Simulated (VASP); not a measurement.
# TaAl5B (P4/mmm) in VASP: a series of runs, part 2 of 3

VASP 6.6.1. Earlier steps stand in the parts before.

## 3. Single point, PBE

This run uses another cell than the first one, of 14.98 Å³/atom.

INCAR

```
SYSTEM = TaAl5B
ALGO = Normal ; EDIFF = 1E-6
ENCUT = 500 ; GGA = PE
GGA_COMPAT = .False. ; ISIF = 2
ISMEAR = 0 ; LASPH = .True.
LCHARG = .False. ; LREAL = .False.
LWAVE = .False. ; NBANDS = 24
NELM = 120 ; PREC = Accurate
SIGMA = 0.2
```

KPOINTS

```
k-points
0
Gamma
  4 4 3
  0 0 0
```

POSCAR

```
TaAl5B
1.0
    3.8648188830      0.0000000000      0.0000000000
    0.0000000000      3.8648188830      0.0000000000
    0.0000000000      0.0000000000      7.0184541177
Ta Al B
1 5 1
Direct
    0.0000000000      0.0000000000      0.0000000000
    0.0000000000      0.5000000000      0.6972140842
    0.5000000000      0.0000000000      0.6972140842
    0.0000000000      0.5000000000      0.3027859158
    0.5000000000      0.0000000000      0.3027859158
    0.5000000000      0.5000000000      0.0000000000
    0.0000000000      0.0000000000      0.5000000000
```

Potentials or basis: VASP PAW PBE potentials, release 64 (Ta_pv, Al, B).

Launch:

```bash
> cat potpaw_PBE.64/Ta_pv/POTCAR potpaw_PBE.64/Al/POTCAR potpaw_PBE.64/B/POTCAR > POTCAR
> mpirun -np 1 vasp_std > vasp.out
```

OUTCAR:

```text
SYSTEM = TaAl5B
   EDIFF = 1E-6
   ENCUT = 500
   GGA = PE
   ISIF = 2
   ISMEAR = 0
   LASPH = .True.
   LREAL = .False.
   NELM = 120
   PREC = Accurate

 ion  position               nearest neighbor table
   1  0.000  0.000  0.000-   6 2.73   6 2.73   6 2.73   6 2.73   2 2.87   2 2.87   4 2.87   3 2.87
                             3 2.87   5 2.87   4 2.87   5 2.87
   2  0.000  0.500  0.697-   7 2.38   7 2.38   3 2.73   3 2.73   3 2.73   3 2.73   4 2.77   1 2.87
                             1 2.87   6 2.87   6 2.87
   3  0.500  0.000  0.697-   7 2.38   7 2.38   2 2.73   2 2.73   2 2.73   2 2.73   5 2.77   1 2.87
                             1 2.87   6 2.87   6 2.87
   4  0.000  0.500  0.303-   7 2.38   7 2.38   5 2.73   5 2.73   5 2.73   5 2.73   2 2.77   1 2.87
                             1 2.87   6 2.87   6 2.87
   5  0.500  0.000  0.303-   7 2.38   7 2.38   4 2.73   4 2.73   4 2.73   4 2.73   3 2.77   1 2.87
                             1 2.87   6 2.87   6 2.87
   6  0.500  0.500  0.000-   1 2.73   1 2.73   1 2.73   1 2.73   5 2.87   2 2.87   3 2.87   5 2.87
                             3 2.87   2 2.87   4 2.87   4 2.87
   7  0.000  0.000  0.500-   2 2.38   3 2.38   4 2.38   5 2.38   2 2.38   4 2.38   3 2.38   5 2.38

  LATTYP: Found a simple tetragonal cell.
 ALAT       =     3.8648188830
 C/A-ratio  =     1.8159852583

  Lattice vectors:

 A1 = (   3.8648188830,   0.0000000000,   0.0000000000)
 A2 = (   0.0000000000,   3.8648188830,   0.0000000000)
 A3 = (   0.0000000000,   0.0000000000,   7.0184541177)

Analysis of symmetry for initial positions (statically):
=====================================================================
 Subroutine PRICEL returns:
 Original cell was already a primitive cell.

 Routine SETGRP: Setting up the symmetry group for a
 simple tetragonal supercell.

 Subroutine GETGRP returns: Found 16 space group operations
 (whereof 16 operations were pure point group operations)
 out of a pool of 16 trial point group operations.

The static configuration has the point symmetry D_4h.

Analysis of symmetry for dynamics (positions and initial velocities):
=====================================================================
 Subroutine PRICEL returns:
 Original cell was already a primitive cell.

 Routine SETGRP: Setting up the symmetry group for a
 simple tetragonal supercell.

 Subroutine GETGRP returns: Found 16 space group operations
 (whereof 16 operations were pure point group operations)
 out of a pool of 16 trial point group operations.

The dynamic configuration has the point symmetry D_4h.

 Subroutine INISYM returns: Found 16 space group operations
 (whereof 16 operations are pure point group operations),
 and found     1 'primitive' translations

----------------------------------------------------------------------------------------

                                     Primitive cell

  volume of cell :     104.8334

  direct lattice vectors                    reciprocal lattice vectors
     3.864818883  0.000000000  0.000000000     0.258744337  0.000000000  0.000000000
     0.000000000  3.864818883  0.000000000     0.000000000  0.258744337  0.000000000
     0.000000000  0.000000000  7.018454118     0.000000000  0.000000000  0.142481518

  length of vectors
     3.864818883  3.864818883  7.018454118     0.258744337  0.258744337  0.142481518

  position of ions in fractional coordinates (direct lattice)
     0.000000000  0.000000000  0.000000000
     0.000000000  0.500000000  0.697214084
[... 54 lines left out ...]
  0.500000  0.250000  0.333333      8.000000
  0.500000  0.500000  0.333333      2.000000
   k-points           NKPTS =     12   k-points in BZ     NKDIM =     12   number of bands    NBANDS=     24
   number of dos      NEDOS =    301   number of ions     NIONS =      7
   total plane-waves  NPLWV =  42336
   dimension x,y,z NGX =    28 NGY =   28 NGZ =   54
   dimension x,y,z NGXF=    56 NGYF=   56 NGZF=  108
   ions per type =               1   5   1
   NGX,Y,Z   is equivalent  to a cutoff of  12.04, 12.04, 12.79 a.u.
   NGXF,Y,Z  is equivalent  to a cutoff of  24.09, 24.09, 25.58 a.u.
 SYSTEM =  TaAl5B
   PREC   = accura    normal or accurate (medium, high low for compatibility)
   ISTART =      0    job   : 0-new  1-cont  2-samecut
   ICHARG =      2    charge: 1-file 2-atom 10-const
   ISPIN  =      1    spin polarized calculation?
   LNONCOLLINEAR =      F non collinear calculations
   LSORBIT =      F    spin-orbit coupling
   LASPH  =      T    aspherical Exc in radial PAW
   ENCUT  =  500.0 eV  36.75 Ry    6.06 a.u.   7.05  7.05 12.80*2*pi/ulx,y,z
   NELM   =    120;   NELMIN=  2; NELMDL= -5     # of ELM steps
   EDIFF  = 0.1E-05   stopping-criterion for ELM
   LREAL  =      F    real-space projection
   EDIFFG = 0.1E-04   stopping-criterion for IOM
   NSW    =      0    number of steps for IOM
   IBRION =     -1    ionic relax: 0-MD 1-quasi-New 2-CG
   NFREE  =      0    steps in history (QN), initial steepest desc. (CG)
   ISIF   =      2    stress and relaxation
   ISYM   =      2    0-nonsym 1-usesym 2-fastsym
   POTIM  = 0.5000    time-step for ionic-motion
   TEBEG  =    0.0;   TEEND  =   0.0 temperature during run
   PSTRESS=    0.0 pullay stress
   NELECT =      29.0000    total number of electrons
   NUPDOWN=      -1.0000    fix difference up-down
   EMIN   =  10.00;   EMAX   =-10.00  energy-range for DOS
   EFERMI =   0.00;   METHOD = LEGACY
   ISMEAR =     0;   SIGMA  =   0.20  broadening in eV -4-tet -1-fermi 0-gaus
   EFERMI_NEDOS =   21; number of points for ismear=-14 and -15
   IALGO  =     38    algorithm
   IMIX   =      4    mixing-type and parameters
     AMIX     =   0.40;   BMIX     =  1.00
     AMIX_MAG =   1.60;   BMIX_MAG =  1.00
  volume/ion in A,a.u.               =      14.98       101.06
  Fermi-wavevector in a.u.,A,eV,Ry     =   1.066697  2.015764 15.481275  1.137842
  Thomas-Fermi vector in A             =   2.202289
   LORBIT       =      0    0 simple, 1 ext, 2 COOP (PROOUT), +10 PAW based schemes
   GGA     = PE    functional components
   LHFCALC =     F    Hartree Fock is set to
   AEXX    =    0.0000 exact exchange contribution
   IVDW    =     0    specifies the selected vdW correction
   LEPSILON=     F    determine dielectric tensor
   LRPA    =     F    only Hartree local field effects (RPA)
 non-spin polarized calculation
 Gauss-broadening in eV      SIGMA  =   0.20
  energy-cutoff  :      500.00
  volume of cell :      104.83
 maximum number of plane-waves:      2682
   NGX = 15   NGY = 15   NGZ = 25

 number of electron      29.0000002 magnetization

 Free energy of the ion-electron system (eV)
  ---------------------------------------------------
  ext. energy  EPLUGINS =         0.00000000
  ---------------------------------------------------
  free energy    TOTEN  =       -36.42965106 eV

  energy without entropy =      -36.36005735  energy(sigma->0) =      -36.39485420

 E-fermi :   7.8188     XC(G=0): -10.8071

 val. band max:        7.8032157694   @ k =   0.0000   0.0000   0.0000
 cond. band min:       7.8776545842   @ k =   0.2500   0.0000   0.3333
 fundamental gap:      0.0744388147
 Fermi energy:         7.8187563227

 k-point     1 :       0.0000    0.0000    0.0000
  band No.  band energies     occupation
      1     -26.6138      2.00000
      2     -26.6138      2.00000
      3     -26.4856      2.00000
      4      -3.8024      2.00000
      5      -0.6901      2.00000
      6      -0.5356      2.00000
[... 313 lines left out ...]
     23      12.9334      0.00000
     24      13.2320      0.00000

------------------------ aborting loop because EDIFF is reached ----------------------------------------

  FORCE on cell =-STRESS in cart. coord.  units (eV):
  Direction    XX          YY          ZZ          XY          YZ          ZX
  --------------------------------------------------------------------------------------
  -------------------------------------------------------------------------------------
  Total       -0.1057733     -0.1057733     -0.2711154      0.0000000     -0.0000000      0.0000000
  in kB       -1.6165421     -1.6165421     -4.1434770      0.0000000     -0.0000000      0.0000000
  external PRESSURE =      -2.4588538 kB  Pullay stress =       0.0000000 kB

 VOLUME and BASIS-vectors are now :
 -----------------------------------------------------------------------------
  energy-cutoff  :      500.00
  volume of cell :      104.83
      direct lattice vectors                 reciprocal lattice vectors
     3.864818883  0.000000000  0.000000000     0.258744337  0.000000000  0.000000000
     0.000000000  3.864818883  0.000000000     0.000000000  0.258744337  0.000000000
     0.000000000  0.000000000  7.018454118     0.000000000  0.000000000  0.142481518

 POSITION                                       TOTAL-FORCE (eV/Angst)
 -----------------------------------------------------------------------------------
      0.00000      0.00000      0.00000        -0.000000     -0.000000      0.000000
      0.00000      1.93241      4.89337        -0.000000      0.000000      0.041737
      1.93241      0.00000      4.89337         0.000000     -0.000000      0.041737
      0.00000      1.93241      2.12509        -0.000000      0.000000     -0.041737
      1.93241      0.00000      2.12509        -0.000000     -0.000000     -0.041737
      1.93241      1.93241      0.00000        -0.000000     -0.000000      0.000000
      0.00000      0.00000      3.50923        -0.000000     -0.000000      0.000000
 -----------------------------------------------------------------------------------
    total drift:                               -0.000000     -0.000000      0.000000

  FREE ENERGIE OF THE ION-ELECTRON SYSTEM (eV)
  ---------------------------------------------------
  free  energy   TOTEN  =       -36.4296510622 eV

  energy  without entropy=      -36.3600573461  energy(sigma->0) =      -36.39485420
```

Run time: 15 s. Hardware: 1 thread of Intel Xeon 6975P-C (Granite Rapids), shared host; peak memory 0.2 GiB.

What came out:

```yaml
Free_energy: -36.4297 eV
Pressure: -0.2 GPa
Largest_force: 0.042 eV/Å
Band_gap_on_the_k_mesh: zero (an odd number of electrons rules out a gap without spin polarisation)
```

Forces on the atoms (eV/Å):
```
Ta   0.000  0.000  0.000
Al   0.000  0.000  0.042
Al   0.000  0.000  0.042
Al   0.000  0.000 -0.042
Al   0.000  0.000 -0.042
Al   0.000  0.000  0.000
B    0.000  0.000  0.000
```

Levels at points of the mesh, in eV from the Fermi level:
```tsv
k point	band 13	band 14	band 15	band 16	band 17	band 18
(0.00, 0.00, 0.00)	-1.61	-0.85	-0.02	0.18	0.67	0.67
(0.50, 0.00, 0.00)	-0.73	0.43	0.46	1.24	1.25	1.52
(0.50, 0.50, 0.00)	-3.32	-2.67	-2.30	1.17	1.95	2.03
```

Caveat: the k points lie up to 0.41 Å⁻¹ apart, too coarse for converged energies and pressures of a metal; spin-orbit coupling is left out, which moves the levels of the heavy elements.

## 4. Single point, PBE (with an interstitial atom)

INCAR

```
SYSTEM = TaAl5B
  PREC = Accurate
  ENCUT = 500
  EDIFF = 1E-6
  ISMEAR = 0
  SIGMA = 0.2
  LREAL = .False.
  LASPH = .True.
  NELM = 120
  ALGO = Normal
  ISIF = 2
  LWAVE = .False.
  LCHARG = .False.
  GGA = PE
  NBANDS = 24
  GGA_COMPAT = .False.
```

KPOINTS

```
Automatic mesh
0
Gamma
  5 5 2
  0 0 0
```

POSCAR

```
TaAl5B
1.0
    3.2135254696      0.0000000000      0.0000000000
    0.0000000000      3.2135254696      0.0000000000
    0.0000000000      0.0000000000     10.6237970536
Ta Al B
1 5 1
Direct
    0.0000000000      0.0000000000      0.0000000000
    0.5000000000      0.5000000000      0.8028260347
    0.5000000000      0.5000000000      0.1971739653
    0.0000000000      0.0000000000      0.6542707083
    0.0000000000      0.0000000000      0.3457292917
    0.5000000000      0.5000000000      0.5000000000
    0.5000000000      0.5000000000      0.0000000000
```

Launch:

```bash
> cat potpaw_PBE.64/Ta_pv/POTCAR potpaw_PBE.64/Al/POTCAR potpaw_PBE.64/B/POTCAR > POTCAR
> mpirun -np 1 vasp_std > vasp.out
```

Run time: 14 s. Hardware: 1 thread of Intel Xeon 6975P-C (Granite Rapids), shared host; peak memory 0.21 GiB.

The run converged. Its results:

```
Free energy            : -37.1535 eV
Pressure               : -0.2 GPa
Largest force          : 0.008 eV/Å
Band gap on the k mesh : zero (an odd number of electrons rules out a gap without spin polarisation)
```

Forces on the atoms (eV/Å):
```
Ta   0.000  0.000  0.000
Al   0.000  0.000 -0.008
Al   0.000  0.000  0.008
Al   0.000  0.000 -0.008
Al   0.000  0.000  0.008
Al   0.000  0.000  0.000
B    0.000  0.000  0.000
```

Stress tensor (GPa, compression positive):
```
-0.32  0.00  0.00
 0.00 -0.32  0.00
 0.00  0.00  0.13
```

Levels at points of the mesh, in eV from the Fermi level:
```
           k point  band 10  band 11  band 12  band 13  band 14  band 15  band 16  band 17  band 18  band 19
(0.00, 0.00, 0.00)    -1.36    -1.12     0.78     0.78     1.01     1.01     2.01     2.47     2.47     3.54
(0.00, 0.00, 0.50)    -2.41     0.76     0.76     0.87     1.02     1.02     2.01     2.54     2.54     2.66
```

Caveat: the k points lie up to 0.39 Å⁻¹ apart, too coarse for converged energies and pressures of a metal; the cell differs from its parent crystal (with an interstitial atom); spin-orbit coupling is left out, which moves the levels of the heavy elements.

## 5. Single point, PBE

This run uses another cell than the first one, of 16.11 Å³/atom.

INCAR

```
  PREC = Accurate
  ENCUT = 500
  EDIFF = 1E-6
  ISMEAR = 0
  SIGMA = 0.2
  LREAL = False
  LASPH = True
  NELM = 120
  ALGO = Normal
  ISIF = 2
  LWAVE = False
  LCHARG = True
  GGA = PE
  LELF = True
  LVHAR = True
  NBANDS = 24
  GGA_COMPAT = False
```

KPOINTS

```
Automatic mesh
0
Gamma
  4 4 3
```

POSCAR

```
TaAl5B
1.0
    3.9226489311      0.0000000000      0.0000000000
    0.0000000000      3.9226489311      0.0000000000
    0.0000000000      0.0000000000      7.3269087304
Ta Al B
1 5 1
Direct
    0.0000000000      0.0000000000      0.5000000000
    0.0000000000      0.5000000000      0.2415041767
    0.0000000000      0.5000000000      0.7584958233
    0.5000000000      0.0000000000      0.2415041767
    0.5000000000      0.0000000000      0.7584958233
    0.0000000000      0.0000000000      0.0000000000
    0.5000000000      0.5000000000      0.0000000000
```

Potentials or basis: VASP PAW PBE potentials, release 64 (Ta_pv, Al, B).

Launch:

```bash
> cat potpaw_PBE.64/Ta_pv/POTCAR potpaw_PBE.64/Al/POTCAR potpaw_PBE.64/B/POTCAR > POTCAR
> mpirun -np 1 vasp_std > vasp.out
```

OUTCAR:

```text
PREC = Accurate
   ENCUT = 500
   EDIFF = 1E-6
   ISMEAR = 0
   LREAL = False
   LASPH = True
   NELM = 120
   ISIF = 2
   GGA = PE

 ion  position               nearest neighbor table
   1  0.000  0.000  0.500-   2 2.73   3 2.73   4 2.73   5 2.73   2 2.73   3 2.73   4 2.73   5 2.73

   2  0.000  0.500  0.242-   6 2.64   7 2.64   6 2.64   7 2.64   1 2.73   1 2.73   4 2.77   4 2.77
                             4 2.77   4 2.77
   3  0.000  0.500  0.758-   6 2.64   7 2.64   6 2.64   7 2.64   1 2.73   1 2.73   5 2.77   5 2.77
                             5 2.77   5 2.77
[... 527 lines left out ...]
  Total        0.0221361      0.0221361     -0.0162960      0.0000000     -0.0000000     -0.0000000
  in kB        0.3145813      0.3145813     -0.2315859      0.0000000     -0.0000000     -0.0000000
  external PRESSURE =       0.1325256 kB  Pullay stress =       0.0000000 kB

 VOLUME and BASIS-vectors are now :
 -----------------------------------------------------------------------------
  energy-cutoff  :      500.00
  volume of cell :      112.74
      direct lattice vectors                 reciprocal lattice vectors
     3.922648931  0.000000000  0.000000000     0.254929773  0.000000000  0.000000000
     0.000000000  3.922648931  0.000000000     0.000000000  0.254929773  0.000000000
     0.000000000  0.000000000  7.326908730     0.000000000  0.000000000  0.136483207

 POSITION                                       TOTAL-FORCE (eV/Angst)
 -----------------------------------------------------------------------------------
      0.00000      0.00000      3.66345        -0.000000      0.000000      0.000000
      0.00000      1.96132      1.76948        -0.000000     -0.000000      0.006311
      0.00000      1.96132      5.55743         0.000000      0.000000     -0.006311
      1.96132      0.00000      1.76948        -0.000000     -0.000000      0.006311
      1.96132      0.00000      5.55743         0.000000     -0.000000     -0.006311
      0.00000      0.00000      0.00000        -0.000000      0.000000      0.000000
      1.96132      1.96132      0.00000        -0.000000      0.000000      0.000000
 -----------------------------------------------------------------------------------
    total drift:                                0.000000      0.000000      0.000000

  FREE ENERGIE OF THE ION-ELECTRON SYSTEM (eV)
  ---------------------------------------------------
  free  energy   TOTEN  =       -34.3279149394 eV

  energy  without entropy=      -34.2609063947  energy(sigma->0) =      -34.29441067
```

Run time: 18 s. Hardware: 1 thread of Intel Xeon 6975P-C (Granite Rapids), shared host; peak memory 0.22 GiB.

What came out:

| Property | Result |
| --- | --- |
| Free energy | -34.3279 eV |
| Pressure | 0.0 GPa |
| Largest force | 0.006 eV/Å |
| Band gap on the k mesh | zero (an odd number of electrons rules out a gap without spin polarisation) |

Forces on the atoms (eV/Å):
```
Ta   0.000  0.000  0.000
Al   0.000  0.000  0.006
Al   0.000  0.000 -0.006
Al   0.000  0.000  0.006
Al   0.000  0.000 -0.006
Al   0.000  0.000  0.000
B    0.000  0.000  0.000
```

Caveat: the k points lie up to 0.40 Å⁻¹ apart, too coarse for converged energies and pressures of a metal; spin-orbit coupling is left out, which moves the levels of the heavy elements.

(Part 2 of 3 ends here.)
